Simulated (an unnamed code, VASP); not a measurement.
## One calculation of AgI, two programs

POSCAR

```
AgI
1.0
    0.0000000000      3.2990291800      3.2990291800
    3.2990291800      0.0000000000      3.2990291800
    3.2990291800      3.2990291800      0.0000000000
Ag I
1 1
Direct
    0.0000000000      0.0000000000      0.0000000000
    0.7500000000      0.7500000000      0.7500000000
```

Contents of INCAR.step1:

```
SYSTEM = AgI
PREC     = Accurate       ! precision mode
ENCUT    = 550            ! plane-wave cutoff, eV
ISMEAR   = 0              ! smearing method
SIGMA    = 0.02           ! smearing width, eV
LREAL    = .False.        ! projectors in reciprocal space
LASPH    = .True.         ! aspherical terms in the spheres
NELM     = 120            ! most SCF steps
NBANDS   = 16             ! bands
GGA      = PE             ! functional
ALGO     = Normal         ! electronic algorithm
EDIFF    = 1E-5           ! SCF threshold, eV
LWAVE    = .True.         ! write WAVECAR
LCHARG   = .False.        ! write CHGCAR
GGA_COMPAT= .False.
```

INCAR.step2

```
SYSTEM = AgI
PREC     = Accurate       ! precision mode
ENCUT    = 550            ! plane-wave cutoff, eV
EDIFF    = 1E-6           ! SCF threshold, eV
ISMEAR   = 0              ! smearing method
SIGMA    = 0.02           ! smearing width, eV
LREAL    = .False.        ! projectors in reciprocal space
LASPH    = .True.         ! aspherical terms in the spheres
NELM     = 120            ! most SCF steps
ALGO     = Normal         ! electronic algorithm
ISIF     = 2              ! what is computed and relaxed
LWAVE    = .False.        ! write WAVECAR
LCHARG   = .False.        ! write CHGCAR
METAGGA  = R2SCAN         ! meta-GGA
LMIXTAU  = .True.       
NBANDS   = 16             ! bands
ISTART   = 1            
GGA_COMPAT= .False.
```

KPOINTS

```
Automatic mesh
0
Gamma
  8 8 8
  0 0 0
```

Input for the unnamed code:

```yaml
crystal:
  lattice:
    - [0.0, 3.29902918, 3.29902918]
    - [3.29902918, 0.0, 3.29902918]
    - [3.29902918, 3.29902918, 0.0]
  atoms:
    - { symbol: Ag, position: [0.0, 0.0, 0.0] }
    - { symbol: I, position: [0.75, 0.75, 0.75] }
basis:
  ecutwfc: 500
kpoints:
  mp_grid: { grid: [8, 8, 8] }
hamiltonian:
  xc: r2scan
scf:
  occupations: { method: gaussian, width: 0.02 }
output:
  forces: true
  stress: true
  eigenvalues: true
  populations: true
```

Alike in both runs: task single point; functional r2SCAN; k mesh 8 × 8 × 8; occupations gaussian, width 0.02 eV; no spin polarisation.

|  | VASP | unnamed code |
| --- | --- | --- |
| version | VASP 6.6.1 | unnamed code |
| potentials or method | VASP PAW PBE potentials, release 64 (Ag, I) | scalar-relativistic, plane waves, PAW |
| plane-wave cutoff (eV) | 550 | 500 |
| valence electrons in the cell | 18 | 36 |

|  | VASP | unnamed code | unnamed code less VASP |
| --- | --- | --- | --- |
| gap on the k mesh at the Fermi level (eV) | 1.79 | 1.82 | +0.032 |
| least direct gap on the mesh (eV) | 1.79 | 1.82 | +0.032 |
| pressure (GPa) | -0.4 | -0.3 | +0.10 |

VASP's potentials were made for PBE, not for r2SCAN. VASP's potentials hold 18 valence electrons a cell and the unnamed code's 36, so a difference there can come from the potentials and not from the codes.

Neither program's run includes spin-orbit coupling.
